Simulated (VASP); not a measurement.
# Si (Pm-3n) in VASP: a series of runs, part 2 of 3

VASP 6.6.1. The steps go on from the part before.

### Step 3. Single point, r2SCAN

This run uses another cell than the first one, of 20.44 Å³/atom.

POSCAR reads:

```
Si
1.0
    5.4680853894      0.0000000000      0.0000000000
    0.0000000000      5.4680853894      0.0000000000
    0.0000000000      0.0000000000      5.4680853894
Si
8
Direct
    0.5000000000      0.5000000000      0.5000000000
    0.0000000000      0.0000000000      0.0000000000
    0.2500000000      0.0000000000      0.5000000000
    0.5000000000      0.2500000000      0.0000000000
    0.5000000000      0.7500000000      0.0000000000
    0.7500000000      0.0000000000      0.5000000000
    0.0000000000      0.5000000000      0.7500000000
    0.0000000000      0.5000000000      0.2500000000
```

INCAR.step1 reads:

```
SYSTEM = Si
PREC = Accurate
ENCUT = 520
ISMEAR = 0
SIGMA = 0.1
LREAL = .FALSE.
LASPH = .TRUE.
NELM = 60
NBANDS = 26
GGA = PE
ALGO = Normal
EDIFF = 1E-4
LWAVE = .TRUE.
LCHARG = .FALSE.
```

INCAR.step2 reads:

```
SYSTEM = Si
PREC = Accurate
ENCUT = 520
EDIFF = 1E-7
ISMEAR = 0
SIGMA = 0.1
LREAL = .FALSE.
LASPH = .TRUE.
NELM = 60
ALGO = Normal
ISIF = 2
LWAVE = .FALSE.
LCHARG = .FALSE.
METAGGA = R2SCAN
LMIXTAU = .TRUE.
NBANDS = 26
ISTART = 1
```

KPOINTS reads:

```
regular mesh
0
G
  4 4 4
  0 0 0
```

Potentials or basis: VASP PAW PBE potentials, release 64 (Si).

The run is started by

```bash
$ cat potpaw_PBE.64/Si/POTCAR > POTCAR
$ cp INCAR.step1 INCAR
$ mpirun -np 1 vasp_std > vasp.out
$ cp INCAR.step2 INCAR
$ mpirun -np 1 vasp_std > vasp.out
```

OUTCAR:

```text
SYSTEM = Si
   PREC = Accurate
   ENCUT = 520
   EDIFF = 1E-7
   ISMEAR = 0
   LREAL = .FALSE.
   LASPH = .TRUE.
   NELM = 60
   ISIF = 2
   METAGGA = R2SCAN
   ISTART = 1

 ion  position               nearest neighbor table
   1  0.500  0.500  0.500-   3 3.06   4 3.06   5 3.06   6 3.06   7 3.06   8 3.06   4 3.06   5 3.06
                             3 3.06   6 3.06   7 3.06   8 3.06
   2  0.000  0.000  0.000-   3 3.06   4 3.06   5 3.06   6 3.06   7 3.06   8 3.06   3 3.06   6 3.06
                             7 3.06   8 3.06   4 3.06   5 3.06
   3  0.250  0.000  0.500-   6 2.73   6 2.73   1 3.06   2 3.06   1 3.06   2 3.06
   4  0.500  0.250  0.000-   5 2.73   5 2.73   1 3.06   1 3.06   2 3.06   2 3.06
   5  0.500  0.750  0.000-   4 2.73   4 2.73   1 3.06   1 3.06   2 3.06   2 3.06
   6  0.750  0.000  0.500-   3 2.73   3 2.73   1 3.06   2 3.06   1 3.06   2 3.06
   7  0.000  0.500  0.750-   8 2.73   8 2.73   1 3.06   2 3.06   2 3.06   1 3.06
   8  0.000  0.500  0.250-   7 2.73   7 2.73   1 3.06   2 3.06   2 3.06   1 3.06

  LATTYP: Found a simple cubic cell.
 ALAT       =     5.4680853894

  Lattice vectors:

 A1 = (   5.4680853894,   0.0000000000,   0.0000000000)
 A2 = (   0.0000000000,   5.4680853894,   0.0000000000)
 A3 = (   0.0000000000,   0.0000000000,   5.4680853894)

Analysis of symmetry for initial positions (statically):
=====================================================================
 Subroutine PRICEL returns:
 Original cell was already a primitive cell.

 Routine SETGRP: Setting up the symmetry group for a
 simple cubic supercell.

 Subroutine GETGRP returns: Found 48 space group operations
 (whereof 24 operations were pure point group operations)
 out of a pool of 48 trial point group operations.

The static configuration has the point symmetry T_h .
 The point group associated with its full space group is O_h .

Analysis of symmetry for dynamics (positions and initial velocities):
=====================================================================
 Subroutine PRICEL returns:
 Original cell was already a primitive cell.

 Routine SETGRP: Setting up the symmetry group for a
 simple cubic supercell.

 Subroutine GETGRP returns: Found 48 space group operations
 (whereof 24 operations were pure point group operations)
 out of a pool of 48 trial point group operations.

The dynamic configuration has the point symmetry T_h .
 The point group associated with its full space group is O_h .

 Subroutine INISYM returns: Found 48 space group operations
 (whereof 24 operations are pure point group operations),
 and found     1 'primitive' translations

----------------------------------------------------------------------------------------

                                     Primitive cell

  volume of cell :     163.4955

  direct lattice vectors                    reciprocal lattice vectors
     5.468085389  0.000000000  0.000000000     0.182879368  0.000000000  0.000000000
     0.000000000  5.468085389  0.000000000     0.000000000  0.182879368  0.000000000
     0.000000000  0.000000000  5.468085389     0.000000000  0.000000000  0.182879368

  length of vectors
     5.468085389  5.468085389  5.468085389     0.182879368  0.182879368  0.182879368

  position of ions in fractional coordinates (direct lattice)
     0.500000000  0.500000000  0.500000000
     0.000000000  0.000000000  0.000000000
     0.250000000  0.000000000  0.500000000
     0.500000000  0.250000000  0.000000000
     0.500000000  0.750000000  0.000000000
[... 54 lines left out ...]
   number of dos      NEDOS =    301   number of ions     NIONS =      8
   total plane-waves  NPLWV =  74088
   dimension x,y,z NGX =    42 NGY =   42 NGZ =   42
   dimension x,y,z NGXF=    84 NGYF=   84 NGZF=   84
   ions per type =               8
   NGX,Y,Z   is equivalent  to a cutoff of  12.77, 12.77, 12.77 a.u.
   NGXF,Y,Z  is equivalent  to a cutoff of  25.54, 25.54, 25.54 a.u.
 SYSTEM =  Si
   PREC   = accura    normal or accurate (medium, high low for compatibility)
   ISTART =      1    job   : 0-new  1-cont  2-samecut
   ICHARG =      0    charge: 1-file 2-atom 10-const
   ISPIN  =      1    spin polarized calculation?
   LNONCOLLINEAR =      F non collinear calculations
   LSORBIT =      F    spin-orbit coupling
   LASPH  =      T    aspherical Exc in radial PAW
   ENCUT  =  520.0 eV  38.22 Ry    6.18 a.u.  10.17 10.17 10.17*2*pi/ulx,y,z
   NELM   =     60;   NELMIN=  2; NELMDL=  0     # of ELM steps
   EDIFF  = 0.1E-06   stopping-criterion for ELM
   LREAL  =      F    real-space projection
   EDIFFG = 0.1E-05   stopping-criterion for IOM
   NSW    =      0    number of steps for IOM
   IBRION =     -1    ionic relax: 0-MD 1-quasi-New 2-CG
   NFREE  =      0    steps in history (QN), initial steepest desc. (CG)
   ISIF   =      2    stress and relaxation
   ISYM   =      2    0-nonsym 1-usesym 2-fastsym
   POTIM  = 0.5000    time-step for ionic-motion
   TEBEG  =    0.0;   TEEND  =   0.0 temperature during run
   PSTRESS=    0.0 pullay stress
   NELECT =      32.0000    total number of electrons
   NUPDOWN=      -1.0000    fix difference up-down
   EMIN   =  10.00;   EMAX   =-10.00  energy-range for DOS
   EFERMI =   0.00;   METHOD = LEGACY
   ISMEAR =     0;   SIGMA  =   0.10  broadening in eV -4-tet -1-fermi 0-gaus
   EFERMI_NEDOS =   21; number of points for ismear=-14 and -15
   IALGO  =     38    algorithm
   IMIX   =      4    mixing-type and parameters
     AMIX     =   0.40;   BMIX     =  1.00
     AMIX_MAG =   1.60;   BMIX_MAG =  1.00
  volume/ion in A,a.u.               =      20.44       137.92
  Fermi-wavevector in a.u.,A,eV,Ry     =   0.950509  1.796201 12.292418  0.903467
  Thomas-Fermi vector in A             =   2.078892
   LORBIT       =      0    0 simple, 1 ext, 2 COOP (PROOUT), +10 PAW based schemes
   METAGGA = R2SCAN    functional components
   LHFCALC =     F    Hartree Fock is set to
   AEXX    =    0.0000 exact exchange contribution
   IVDW    =     0    specifies the selected vdW correction
   LEPSILON=     F    determine dielectric tensor
   LRPA    =     F    only Hartree local field effects (RPA)
 non-spin polarized calculation
 Gauss-broadening in eV      SIGMA  =   0.10
  energy-cutoff  :      520.00
  volume of cell :      163.50
 maximum number of plane-waves:      4436
 NGX is ok and might be reduce to    42

 number of electron      31.9999994 magnetization

 Free energy of the ion-electron system (eV)
  ---------------------------------------------------
  ext. energy  EPLUGINS =         0.00000000
  ---------------------------------------------------
  free energy    TOTEN  =       -60.46501887 eV

  energy without entropy =      -60.42180305  energy(sigma->0) =      -60.44341096

 E-fermi :   6.0608     XC(G=0): -10.4646

 val. band max:        6.0262888263   @ k =   0.5000   0.2500   0.2500
 cond. band min:       6.1017866596   @ k =   0.5000   0.5000   0.2500
 fundamental gap:      0.0754978333
 Fermi energy:         6.0607938971

 k-point     1 :       0.0000    0.0000    0.0000
  band No.  band energies     occupation
      1      -6.2235      2.00000
      2      -2.0144      2.00000
      3      -2.0144      2.00000
      4      -1.8156      2.00000
      5      -0.4094      2.00000
      6      -0.4094      2.00000
[... 279 lines left out ...]
     25       7.7219      0.00000
     26       7.7219      0.00000

------------------------ aborting loop because EDIFF is reached ----------------------------------------

  FORCE on cell =-STRESS in cart. coord.  units (eV):
  Direction    XX          YY          ZZ          XY          YZ          ZX
  --------------------------------------------------------------------------------------
  -------------------------------------------------------------------------------------
  Total      -14.7615046    -14.7615046    -14.7615046     -0.0000000     -0.0000000     -0.0000000
  in kB     -144.6556317   -144.6556317   -144.6556317     -0.0000000     -0.0000000     -0.0000000
  external PRESSURE =    -144.6556317 kB  Pullay stress =       0.0000000 kB

 VOLUME and BASIS-vectors are now :
 -----------------------------------------------------------------------------
  energy-cutoff  :      520.00
  volume of cell :      163.50
      direct lattice vectors                 reciprocal lattice vectors
     5.468085389  0.000000000  0.000000000     0.182879368  0.000000000  0.000000000
     0.000000000  5.468085389  0.000000000     0.000000000  0.182879368  0.000000000
     0.000000000  0.000000000  5.468085389     0.000000000  0.000000000  0.182879368

 POSITION                                       TOTAL-FORCE (eV/Angst)
 -----------------------------------------------------------------------------------
      2.73404      2.73404      2.73404        -0.000000      0.000000      0.000000
      0.00000      0.00000      0.00000        -0.000000      0.000000      0.000000
      1.36702      0.00000      2.73404         0.000000     -0.000000     -0.000000
      2.73404      1.36702      0.00000        -0.000000     -0.000000      0.000000
      2.73404      4.10106      0.00000         0.000000      0.000000     -0.000000
      4.10106      0.00000      2.73404        -0.000000      0.000000      0.000000
      0.00000      2.73404      4.10106        -0.000000      0.000000      0.000000
      0.00000      2.73404      1.36702        -0.000000     -0.000000     -0.000000
 -----------------------------------------------------------------------------------
    total drift:                               -0.000000     -0.000000     -0.000000

  FREE ENERGIE OF THE ION-ELECTRON SYSTEM (eV)
  ---------------------------------------------------
  free  energy   TOTEN  =       -60.4650188749 eV

  energy  without entropy=      -60.4218030491  energy(sigma->0) =      -60.44341096
```

Wall time 4.4 min (1 thread of AMD EPYC 7R13, shared host); peak memory 0.25 GiB.

Results:

| Property | Result |
| --- | --- |
| Free energy | -60.4650 eV |
| Pressure | -14.5 GPa |
| Band gap on the k mesh | zero (bands 16 and 17 overlap by 2.18 eV) |

Caveat: the cell stands under tension; the PAW data sets were made with another functional, which shifts forces and pressure a little.

### Step 4. Single point, r2SCAN

This run uses another cell than the first one, of 14.15 Å³/atom.

POSCAR, as its differences from that of step 3:

```diff
@@ -2,5 +2,5 @@
 1.0
-    5.4680853894      0.0000000000      0.0000000000
-    0.0000000000      5.4680853894      0.0000000000
-    0.0000000000      0.0000000000      5.4680853894
+    4.8369203919      0.0000000000      0.0000000000
+    0.0000000000      4.8369203919      0.0000000000
+    0.0000000000      0.0000000000      4.8369203919
 Si
```

INCAR.step1 reads:

```
SYSTEM = Si
PREC = Accurate ; ENCUT = 520
ISMEAR = 0 ; SIGMA = 0.1
LREAL = .False. ; LASPH = .True.
NELM = 80 ; NBANDS = 26
GGA = PE ; ALGO = Normal
EDIFF = 1E-4 ; LWAVE = .True.
LCHARG = .False.
```

INCAR.step2 reads:

```
SYSTEM = Si
PREC = Accurate ; ENCUT = 520
EDIFF = 1E-6 ; ISMEAR = 0
SIGMA = 0.1 ; LREAL = .False.
LASPH = .True. ; NELM = 80
ALGO = Normal ; ISIF = 2
LWAVE = .False. ; LCHARG = .False.
METAGGA = R2SCAN ; LMIXTAU = .True.
NBANDS = 26 ; ISTART = 1
```

KPOINTS reads:

```
regular mesh
0
Gamma
  8 8 8
  0 0 0
```

Potentials or basis: VASP PAW PBE potentials, release 64 (Si).

The run is started by

```bash
$ cat potpaw_PBE.64/Si/POTCAR > POTCAR
$ cp INCAR.step1 INCAR
$ mpirun -np 1 vasp_std > vasp.out
$ cp INCAR.step2 INCAR
$ mpirun -np 1 vasp_std > vasp.out
```

OUTCAR:

```text
SYSTEM = Si
   PREC = Accurate
   ENCUT = 520
   EDIFF = 1E-6
   ISMEAR = 0
   LREAL = .False.
   LASPH = .True.
   NELM = 80
   ISIF = 2
   METAGGA = R2SCAN
   ISTART = 1

 ion  position               nearest neighbor table
   1  0.500  0.500  0.500-   3 2.70   4 2.70   5 2.70   6 2.70   7 2.70   8 2.70   4 2.70   5 2.70
                             3 2.70   6 2.70   7 2.70   8 2.70
   2  0.000  0.000  0.000-   3 2.70   4 2.70   5 2.70   6 2.70   7 2.70   8 2.70   3 2.70   6 2.70
                             7 2.70   8 2.70   4 2.70   5 2.70
   3  0.250  0.000  0.500-   6 2.42   6 2.42   1 2.70   2 2.70   1 2.70   2 2.70   8 2.96   5 2.96
                             4 2.96   5 2.96   4 2.96   7 2.96   8 2.96   7 2.96
   4  0.500  0.250  0.000-   5 2.42   5 2.42   1 2.70   1 2.70   2 2.70   2 2.70   8 2.96   3 2.96
                             3 2.96   6 2.96   6 2.96   7 2.96   7 2.96   8 2.96
   5  0.500  0.750  0.000-   4 2.42   4 2.42   1 2.70   1 2.70   2 2.70   2 2.70   8 2.96   3 2.96
                             3 2.96   6 2.96   6 2.96   7 2.96   7 2.96   8 2.96
   6  0.750  0.000  0.500-   3 2.42   3 2.42   1 2.70   2 2.70   1 2.70   2 2.70   8 2.96   4 2.96
                             4 2.96   5 2.96   5 2.96   7 2.96   8 2.96   7 2.96
   7  0.000  0.500  0.750-   8 2.42   8 2.42   1 2.70   2 2.70   2 2.70   1 2.70   3 2.96   4 2.96
                             5 2.96   3 2.96   6 2.96   6 2.96   4 2.96   5 2.96
[... 905 lines left out ...]

------------------------ aborting loop because EDIFF is reached ----------------------------------------

  FORCE on cell =-STRESS in cart. coord.  units (eV):
  Direction    XX          YY          ZZ          XY          YZ          ZX
  --------------------------------------------------------------------------------------
  -------------------------------------------------------------------------------------
  Total        0.0478427      0.0478427      0.0478427     -0.0000000      0.0000000      0.0000000
  in kB        0.6773602      0.6773602      0.6773602     -0.0000000      0.0000000      0.0000000
  external PRESSURE =       0.6773602 kB  Pullay stress =       0.0000000 kB

 VOLUME and BASIS-vectors are now :
 -----------------------------------------------------------------------------
  energy-cutoff  :      520.00
  volume of cell :      113.16
      direct lattice vectors                 reciprocal lattice vectors
     4.836920392  0.000000000  0.000000000     0.206743117  0.000000000  0.000000000
     0.000000000  4.836920392  0.000000000     0.000000000  0.206743117  0.000000000
     0.000000000  0.000000000  4.836920392     0.000000000  0.000000000  0.206743117

 POSITION                                       TOTAL-FORCE (eV/Angst)
 -----------------------------------------------------------------------------------
      2.41846      2.41846      2.41846         0.000000      0.000000     -0.000000
      0.00000      0.00000      0.00000         0.000000      0.000000     -0.000000
      1.20923      0.00000      2.41846         0.000000      0.000000     -0.000000
      2.41846      1.20923      0.00000         0.000000      0.000000     -0.000000
      2.41846      3.62769      0.00000        -0.000000      0.000000      0.000000
      3.62769      0.00000      2.41846        -0.000000     -0.000000      0.000000
      0.00000      2.41846      3.62769        -0.000000      0.000000     -0.000000
      0.00000      2.41846      1.20923         0.000000     -0.000000      0.000000
 -----------------------------------------------------------------------------------
    total drift:                               -0.000000     -0.000000     -0.000000

  FREE ENERGIE OF THE ION-ELECTRON SYSTEM (eV)
  ---------------------------------------------------
  free  energy   TOTEN  =       -63.6526745791 eV

  energy  without entropy=      -63.6358848125  energy(sigma->0) =      -63.64427970
```

It took 7.7 min on 1 thread of AMD EPYC 7R13, shared host; peak memory 0.21 GiB.

What came out:

```yaml
Free_energy: -63.6527 eV
Pressure: 0.1 GPa
Band_gap_on_the_k_mesh: zero (bands 16 and 17 overlap by 3.25 eV)
```

Caveat: the PAW data sets were made with another functional, which shifts forces and pressure a little.

(Part 2 of 3 ends here.)

The gap in the log of VASP goes by the Fermi energy; the results here count the filled bands.